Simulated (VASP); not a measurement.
Write the native input for VASP 6.6.1 that does the following.

* Task: single point
* Functional: PBE
* Potentials or basis: VASP PAW PBE potentials, release 64 (Zr_sv, O)
* Cutoff: 520 eV
* k mesh: 2 × 2 × 2
* Occupations: gaussian, width 0.01 eV
* Spin: collinear spin
* Starting moments: [0.0, 0.0, 0.0, 0.0, 0.0, 0.0, 0.0, 0.0, 0.0, 0.25, 0.25, 0.0, 0.0, 0.25, 0.25, 0.0, 0.25, 0.0, 0.25, 0.0, 0.25, 0.0, 0.25] μB
* Dipole correction: no
* Further INCAR settings: ALGO = Normal; EDIFF = 1e-06; NBANDS = 111

The structure of Zr7O16 (a cell with a defect) lies in POSCAR:

```
Zr7O16
1.0
   -7.2420009861      0.0000000000      0.0000000000
    0.0000000000      7.2420009861      0.0000000000
    3.6210004931     -3.6210004931     -5.2824378565
Zr O
7 16
Direct
    0.4886284389     -0.0104074228      0.9789503757
    1.0096941962      0.5104436460      1.0209841284
    0.9990892003     -0.0000543799      0.9998463671
    0.0012658779     -0.0021789102      0.4998010221
    0.0011773498      0.5019602064      0.4999490142
    0.4971157782     -0.0019751781      0.4999646411
    0.4970326169      0.5022655694      0.4999961595
    0.8511139423      0.1187657233      0.7036366707
    0.8509220335      0.5851735811      0.7036481028
    0.3469940222      0.0708636175      0.6956086943
    0.3470678597      0.6248613472      0.6958068504
    0.1017446235      0.8655697290      0.2050185575
    0.1017279417      0.3395599469      0.2050689322
    0.6099186642      0.8664863875      0.2217319451
    0.6100365164      0.3553884901      0.2216979239
    0.8804770510      0.1480861953      0.2961911480
    0.9282499500      0.6520269107      0.3041266490
    0.4142117888      0.1483641837      0.2962901385
    0.3741874982      0.6521686033      0.3041424801
    0.1336244609      0.8974519911      0.7948042226
    0.1326582704      0.3890312193      0.7780431325
    0.6594998920      0.8975597507      0.7947671561
    0.6439413719      0.3890893332      0.7782415712
```

This cell differs from its parent crystal: atoms taken out, then relaxed in part.

One way to write it, as run:

INCAR

```
SYSTEM = Zr7O16
PREC     = Accurate       ! precision mode
ENCUT    = 520            ! plane-wave cutoff, eV
EDIFF    = 1E-6           ! SCF threshold, eV
ISMEAR   = 0              ! smearing method
SIGMA    = 0.01           ! smearing width, eV
LREAL    = .FALSE.        ! projectors in reciprocal space
LASPH    = .TRUE.         ! aspherical terms in the spheres
NELM     = 200            ! most SCF steps
ALGO     = Normal         ! electronic algorithm
ISIF     = 2              ! what is computed and relaxed
LWAVE    = .FALSE.        ! write WAVECAR
LCHARG   = .TRUE.         ! write CHGCAR
ISPIN    = 2              ! spin polarisation
MAGMOM   = 0 0 0 0 0 0 0 0 0 0.25 0.25 0 0 0.25 0.25 0 0.25 0 0.25 0 0.25 0 0.25 ! initial moments
LORBIT   = 11             ! projections on sites
LMAXMIX  = 4              ! l up to which the mixer works
GGA      = PE             ! functional
LELF     = .TRUE.         ! ELF
LVHAR    = .TRUE.       
NBANDS   = 111            ! bands
GGA_COMPAT= .FALSE.
```

KPOINTS

```
regular mesh
0
G
  2 2 2
  0 0 0
```

Potentials or basis: VASP PAW PBE potentials, release 64 (Zr_sv, O).

Command:

```sh
$ cat potpaw_PBE.64/Zr_sv/POTCAR potpaw_PBE.64/O/POTCAR > POTCAR
$ mpirun -np 1 vasp_std > vasp.out
```

Results of the run:

```json
{"Pressure": "0.2 GPa", "Largest force": "0.028 eV/Å", "Band gap on the k mesh": "0.15 eV", "Net moment": "4.00 μB per cell", "Site moments": "Zr -0.03, +0.00, -0.02 (each value once); O +0.15, +0.10, +0.03, +0.58 (each value once) μB", "Valence electrons inside the program's atomic spheres": "Zr 9.51, 9.71, 9.57 (each value once); O 5.05, 5.06, 5.09, 4.89 (each value once)"}
```

Caveat: the k points lie up to 0.53 Å⁻¹ apart; the cell differs from its parent crystal (atoms taken out, then relaxed in part).

Wall time 26 min on 1 thread of Oxide Virtual Turin-like Processor (shared host), peak memory 0.67 GiB.
